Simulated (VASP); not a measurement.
# PdS2 in VASP: single point with PBE+D3(BJ)

Aim: the single point of PdS2 with PBE+D3(BJ).

All numbers are computed with VASP 6.6.1; they aren't measurements. Logs are shortened: lines on timing, memory, paths and dates and some standing lists are left out, and cuts for length are marked.

**1. The cell of the first run**

The cell holds a slab with vacuum, 3 atoms: a = 3.319 Å, b = 3.319 Å, c = 32.000 Å, α = 90.00°, β = 90.00°, γ = 120.00°.

**2. Single point, PBE+D3(BJ)**

Input file INCAR:

```
PREC     = Accurate       # precision mode
ENCUT    = 400            # plane-wave cutoff, eV
EDIFF    = 1E-6           # SCF threshold, eV
ISMEAR   = 0              # smearing method
SIGMA    = 0.02           # smearing width, eV
LREAL    = F              # projectors in reciprocal space
LASPH    = T              # aspherical terms in the spheres
NELM     = 120            # most SCF steps
ALGO     = Normal         # electronic algorithm
ISIF     = 2              # what is computed and relaxed
LWAVE    = F              # write WAVECAR
LCHARG   = F              # write CHGCAR
LDIPOL   = T            
IDIPOL   = 3            
DIPOL    = 0.5 0.5 0.500
GGA      = PE             # functional
IVDW     = 12             # dispersion correction
NBANDS   = 18             # bands
GGA_COMPAT= F            
NELMDL   = -8
```

Input file KPOINTS:

```
regular mesh
0
Gamma
  9 9 1
```

Input file POSCAR:

```
PdS2
1.0
    3.3191534400      0.0000000000      0.0000000000
   -1.6595767200      2.8744711981      0.0000000000
    0.0000000000      0.0000000000     32.0000000000
Pd S
1 2
Direct
    0.0000000000      0.0000000000      0.5000000000
    0.3333333333      0.6666666667      0.5439871360
    0.6666666667      0.3333333333      0.4560128640
```

Potentials or basis: VASP PAW PBE potentials, release 64 (Pd, S).

Launch:

```
> cat potpaw_PBE.64/Pd/POTCAR potpaw_PBE.64/S/POTCAR > POTCAR
> mpirun -np 1 vasp_std > vasp.out
```

OUTCAR:

```text
PREC = Accurate
   ENCUT = 400
   EDIFF = 1E-6
   ISMEAR = 0
   LREAL = F
   LASPH = T
   NELM = 120
   ISIF = 2
   GGA = PE
   IVDW = 12
   NELMDL = -8
 IVDW          = 12

 ion  position               nearest neighbor table
   1  0.000  0.000  0.500-   2 2.38   3 2.38   3 2.38   2 2.38   3 2.38   2 2.38
   2  0.333  0.667  0.544-   1 2.38   1 2.38   1 2.38
   3  0.667  0.333  0.456-   1 2.38   1 2.38   1 2.38

  LATTYP: Found a hexagonal cell.
 ALAT       =     3.3191534400
 C/A-ratio  =     9.6410125589

  Lattice vectors:

 A1 = (   3.3191534400,   0.0000000000,   0.0000000000)
 A2 = (  -1.6595767200,   2.8744711981,   0.0000000000)
 A3 = (   0.0000000000,   0.0000000000,  32.0000000000)

Analysis of symmetry for initial positions (statically):
=====================================================================
 Subroutine PRICEL returns:
 Original cell was already a primitive cell.

 Routine SETGRP: Setting up the symmetry group for a
 hexagonal supercell.

 Subroutine GETGRP returns: Found 12 space group operations
 (whereof 12 operations were pure point group operations)
 out of a pool of 24 trial point group operations.

The static configuration has the point symmetry D_3d.

Analysis of symmetry for dynamics (positions and initial velocities):
=====================================================================
 Subroutine PRICEL returns:
 Original cell was already a primitive cell.

 Routine SETGRP: Setting up the symmetry group for a
 hexagonal supercell.

 Subroutine GETGRP returns: Found 12 space group operations
 (whereof 12 operations were pure point group operations)
 out of a pool of 24 trial point group operations.

The dynamic configuration has the point symmetry D_3d.

 Subroutine INISYM returns: Found 12 space group operations
 (whereof 12 operations are pure point group operations),
 and found     1 'primitive' translations

----------------------------------------------------------------------------------------

                                     Primitive cell

  volume of cell :     305.3060

  direct lattice vectors                    reciprocal lattice vectors
     3.319153440  0.000000000  0.000000000     0.301281642  0.173945037  0.000000000
    -1.659576720  2.874471198  0.000000000     0.000000000  0.347890075  0.000000000
     0.000000000  0.000000000 32.000000000     0.000000000  0.000000000  0.031250000

  length of vectors
     3.319153440  3.319153440 32.000000000     0.347890075  0.347890075  0.031250000

  position of ions in fractional coordinates (direct lattice)
     0.000000000  0.000000000  0.500000000
     0.333333333  0.666666667  0.543987136
     0.666666667  0.333333333  0.456012864

  ion indices of the primitive-cell ions
   primitive index   ion index
                 1           1
                 2           2
                 3           3

----------------------------------------------------------------------------------------

 KPOINTS: regular mesh

Automatic generation of k-mesh.
 Grid dimensions read from file:
 generate k-points for:    9    9    1

 Generating k-lattice:

  Cartesian coordinates                     Fractional coordinates (reciprocal lattice)
     0.033475738  0.019327226  0.000000000     0.111111111  0.000000000  0.000000000
     0.000000000  0.038654453  0.000000000     0.000000000  0.111111111  0.000000000
     0.000000000  0.000000000  0.031250000     0.000000000  0.000000000  1.000000000

  Length of vectors
     0.038654453  0.038654453  0.031250000

  Shift w.r.t. Gamma in fractional coordinates (k-lattice)
     0.000000000  0.000000000  0.000000000

 Subroutine IBZKPT returns following result:
 ===========================================

 Found     12 irreducible k-points:

 Following reciprocal coordinates:
            Coordinates               Weight
  0.000000  0.000000  0.000000      1.000000
  0.111111 -0.000000  0.000000      6.000000
  0.222222  0.000000  0.000000      6.000000
  0.333333  0.000000  0.000000      6.000000
  0.444444  0.000000  0.000000      6.000000
  0.111111  0.111111  0.000000      6.000000
  0.222222  0.111111  0.000000     12.000000
  0.333333  0.111111  0.000000     12.000000
  0.444444  0.111111  0.000000      6.000000
  0.222222  0.222222  0.000000      6.000000
  0.333333  0.222222  0.000000     12.000000
  0.333333  0.333333  0.000000      2.000000
   k-points           NKPTS =     12   k-points in BZ     NKDIM =     12   number of bands    NBANDS=     18
   number of dos      NEDOS =    301   number of ions     NIONS =      3
   total plane-waves  NPLWV = 120960
   dimension x,y,z NGX =    24 NGY =   24 NGZ =  210
   dimension x,y,z NGXF=    48 NGYF=   48 NGZF=  420
   ions per type =               1   2
   NGX,Y,Z   is equivalent  to a cutoff of  12.02, 12.02, 10.91 a.u.
   NGXF,Y,Z  is equivalent  to a cutoff of  24.04, 24.04, 21.82 a.u.
 SYSTEM =  unknown system
   PREC   = accura    normal or accurate (medium, high low for compatibility)
   ISTART =      0    job   : 0-new  1-cont  2-samecut
   ICHARG =      2    charge: 1-file 2-atom 10-const
   ISPIN  =      1    spin polarized calculation?
   LNONCOLLINEAR =      F non collinear calculations
   LSORBIT =      F    spin-orbit coupling
   LASPH  =      T    aspherical Exc in radial PAW
   ENCUT  =  400.0 eV  29.40 Ry    5.42 a.u.   5.41  5.41 52.18*2*pi/ulx,y,z
   NELM   =    120;   NELMIN=  2; NELMDL= -8     # of ELM steps
   EDIFF  = 0.1E-05   stopping-criterion for ELM
   LREAL  =      F    real-space projection
   EDIFFG = 0.1E-04   stopping-criterion for IOM
   NSW    =      0    number of steps for IOM
   IBRION =     -1    ionic relax: 0-MD 1-quasi-New 2-CG
   NFREE  =      0    steps in history (QN), initial steepest desc. (CG)
   ISIF   =      2    stress and relaxation
   ISYM   =      2    0-nonsym 1-usesym 2-fastsym
   POTIM  = 0.5000    time-step for ionic-motion
   TEBEG  =    0.0;   TEEND  =   0.0 temperature during run
   PSTRESS=    0.0 pullay stress
   NELECT =      22.0000    total number of electrons
   NUPDOWN=      -1.0000    fix difference up-down
   EMIN   =  10.00;   EMAX   =-10.00  energy-range for DOS
   EFERMI =   0.00;   METHOD = LEGACY
   ISMEAR =     0;   SIGMA  =   0.02  broadening in eV -4-tet -1-fermi 0-gaus
   EFERMI_NEDOS =   21; number of points for ismear=-14 and -15
   IALGO  =     38    algorithm
   IMIX   =      4    mixing-type and parameters
     AMIX     =   0.40;   BMIX     =  1.00
     AMIX_MAG =   1.60;   BMIX_MAG =  1.00
  volume/ion in A,a.u.               =     101.77       686.77
  Fermi-wavevector in a.u.,A,eV,Ry     =   0.681246  1.287368  6.314411  0.464096
  Thomas-Fermi vector in A             =   1.759972
   LORBIT       =      0    0 simple, 1 ext, 2 COOP (PROOUT), +10 PAW based schemes
   GGA     = PE    functional components
   LHFCALC =     F    Hartree Fock is set to
   AEXX    =    0.0000 exact exchange contribution
   IVDW    =    12    specifies the selected vdW correction
   LEPSILON=     F    determine dielectric tensor
   LRPA    =     F    only Hartree local field effects (RPA)
 non-spin polarized calculation
 Gauss-broadening in eV      SIGMA  =   0.02
  energy-cutoff  :      400.00
  volume of cell :      305.31
 maximum number of plane-waves:      5673
 NGX is ok and might be reduce to    24
   NGX = 11   NGY = 11   NGZ =105

 number of electron      21.9999978 magnetization

 dipolmoment           0.000000      0.000000     -0.000000 electrons x Angstroem

 Free energy of the ion-electron system (eV)
  ---------------------------------------------------
  ext. energy  EPLUGINS =         0.00000000
  ---------------------------------------------------
  free energy    TOTEN  =       -13.71555689 eV

  energy without entropy =      -13.71555689  energy(sigma->0) =      -13.71555689

 E-fermi :  -3.5066     XC(G=0):  -2.2501

 val. band max:       -3.5945417996   @ k =   0.0000   0.0000   0.0000
 cond. band min:      -3.0434990937   @ k =   0.2222   0.2222   0.0000
 fundamental gap:      0.5510427059
 Fermi energy:        -3.5065753266

 k-point     1 :       0.0000    0.0000    0.0000
  band No.  band energies     occupation
      1     -17.7955      2.00000
      2     -16.3982      2.00000
      3      -9.5612      2.00000
      4      -8.9448      2.00000
      5      -8.9448      2.00000
      6      -7.1444      2.00000
[... 10 lines left out ...]
     17       2.4050      0.00000
     18       2.6676      0.00000

 k-point     2 :       0.1111   -0.0000    0.0000
  band No.  band energies     occupation
      1     -17.6368      2.00000
      2     -16.3548      2.00000
      3      -9.3937      2.00000
      4      -9.0575      2.00000
      5      -8.8759      2.00000
      6      -7.3205      2.00000
[... 10 lines left out ...]
     17       2.6289      0.00000
     18       2.9135      0.00000

 k-point     3 :       0.2222    0.0000    0.0000
  band No.  band energies     occupation
      1     -17.1981      2.00000
      2     -16.2424      2.00000
      3      -9.2766      2.00000
      4      -8.8642      2.00000
      5      -8.7557      2.00000
      6      -7.9618      2.00000
[... 10 lines left out ...]
     17       3.2730      0.00000
     18       3.5915      0.00000

 k-point     4 :       0.3333    0.0000    0.0000
  band No.  band energies     occupation
      1     -16.6234      2.00000
      2     -16.0916      2.00000
      3      -9.3840      2.00000
      4      -8.8354      2.00000
      5      -8.7451      2.00000
      6      -8.2484      2.00000
[... 10 lines left out ...]
     17       3.8826      0.00000
     18       4.1658      0.00000

 k-point     5 :       0.4444    0.0000    0.0000
  band No.  band energies     occupation
      1     -16.2618      2.00000
      2     -15.8849      2.00000
      3      -9.9820      2.00000
      4      -8.8000      2.00000
      5      -8.6667      2.00000
      6      -8.0375      2.00000
[... 10 lines left out ...]
     17       4.6488      0.00000
     18       5.3632      0.00000

 k-point     6 :       0.1111    0.1111    0.0000
  band No.  band energies     occupation
      1     -17.3370      2.00000
      2     -16.2774      2.00000
      3      -9.1848      2.00000
      4      -9.0924      2.00000
      5      -8.7859      2.00000
      6      -7.5563      2.00000
[... 10 lines left out ...]
     17       3.0655      0.00000
     18       3.3753      0.00000

 k-point     7 :       0.2222    0.1111    0.0000
  band No.  band energies     occupation
      1     -16.8179      2.00000
      2     -16.1525      2.00000
      3      -9.2454      2.00000
      4      -8.9308      2.00000
      5      -8.5053      2.00000
      6      -8.1788      2.00000
[... 10 lines left out ...]
     17       3.8655      0.00000
     18       4.1227      0.00000

 k-point     8 :       0.3333    0.1111    0.0000
  band No.  band energies     occupation
      1     -16.3127      2.00000
      2     -15.9900      2.00000
      3      -9.5871      2.00000
      4      -9.0398      2.00000
      5      -8.5472      2.00000
      6      -8.0071      2.00000
[... 10 lines left out ...]
     17       4.5517      0.00000
     18       5.0470      0.00000

 k-point     9 :       0.4444    0.1111    0.0000
  band No.  band energies     occupation
      1     -16.1612      2.00000
      2     -15.8357      2.00000
      3      -9.9545      2.00000
      4      -8.9748      2.00000
      5      -8.4381      2.00000
      6      -7.9471      2.00000
[... 10 lines left out ...]
     17       5.0475      0.00000
     18       5.5305      0.00000

 k-point    10 :       0.2222    0.2222    0.0000
  band No.  band energies     occupation
      1     -16.3246      2.00000
      2     -16.0440      2.00000
      3      -9.3128      2.00000
      4      -9.1122      2.00000
      5      -8.1400      2.00000
      6      -8.0894      2.00000
[... 10 lines left out ...]
     17       4.8303      0.00000
     18       4.8949      0.00000

 k-point    11 :       0.3333    0.2222    0.0000
  band No.  band energies     occupation
      1     -16.0253      2.00000
      2     -15.8947      2.00000
      3      -9.5374      2.00000
      4      -9.1315      2.00000
      5      -8.3384      2.00000
      6      -7.8926      2.00000
[... 10 lines left out ...]
     17       5.7022      0.00000
     18       6.0868      0.00000

 k-point    12 :       0.3333    0.3333    0.0000
  band No.  band energies     occupation
      1     -15.8823      2.00000
      2     -15.8823      2.00000
      3      -9.1897      2.00000
      4      -9.1897      2.00000
      5      -8.7632      2.00000
      6      -7.7601      2.00000
[... 10 lines left out ...]
     17       5.7438      0.00000
     18       6.7735      0.00000

------------------------ aborting loop because EDIFF is reached ----------------------------------------

 vacuum level on the upper side and lower side of the slab       (xc-potential included)        -0.104        -0.104

 Edisp (eV)   -0.86136

 E8    (eV) :    -0.3631

  FORCE on cell =-STRESS in cart. coord.  units (eV):
  Direction    XX          YY          ZZ          XY          YZ          ZX
  --------------------------------------------------------------------------------------
  -------------------------------------------------------------------------------------
  Total       2.26482     2.26482    -1.11972     0.00000     0.00000     0.00000
  in kB      11.88525    11.88525    -5.87605     0.00000     0.00000     0.00000
  external pressure =        5.96 kB  Pullay stress =        0.00 kB

 VOLUME and BASIS-vectors are now :
 -----------------------------------------------------------------------------
  energy-cutoff  :      400.00
  volume of cell :      305.31
      direct lattice vectors                 reciprocal lattice vectors
     3.319153440  0.000000000  0.000000000     0.301281642  0.173945037  0.000000000
    -1.659576720  2.874471198  0.000000000     0.000000000  0.347890075  0.000000000
     0.000000000  0.000000000 32.000000000     0.000000000  0.000000000  0.031250000

 POSITION                                       TOTAL-FORCE (eV/Angst)
 -----------------------------------------------------------------------------------
      0.00000      0.00000     16.00000        -0.000000      0.000000     -0.000000
     -0.00000      1.91631     17.40759         0.000000     -0.000000     -0.374946
      1.65958      0.95816     14.59241        -0.000000     -0.000000      0.374946
 -----------------------------------------------------------------------------------
    total drift:                               -0.000000     -0.000000     -0.000000

  FREE ENERGIE OF THE ION-ELECTRON SYSTEM (eV)
  ---------------------------------------------------
  free  energy   TOTEN  =       -14.5769213586 eV

  energy  without entropy=      -14.5769213586  energy(sigma->0) =      -14.57692136

 vacuum level on the upper side and lower side of the slab         2.062         2.062
```

Wall time 2.2 min (1 thread of Intel Xeon (Emerald Rapids), shared host); peak memory 0.32 GiB.

Results:

* Free energy: -14.5769 eV
* Largest force: 0.375 eV/Å
* Band gap on the k mesh: 0.55 eV (least direct gap 1.00 eV)
* Dispersion energy per atom: -0.287 eV

Forces on the atoms (eV/Å):
```
Pd   0.000  0.000  0.000
S    0.000  0.000 -0.375
S    0.000  0.000  0.375
```
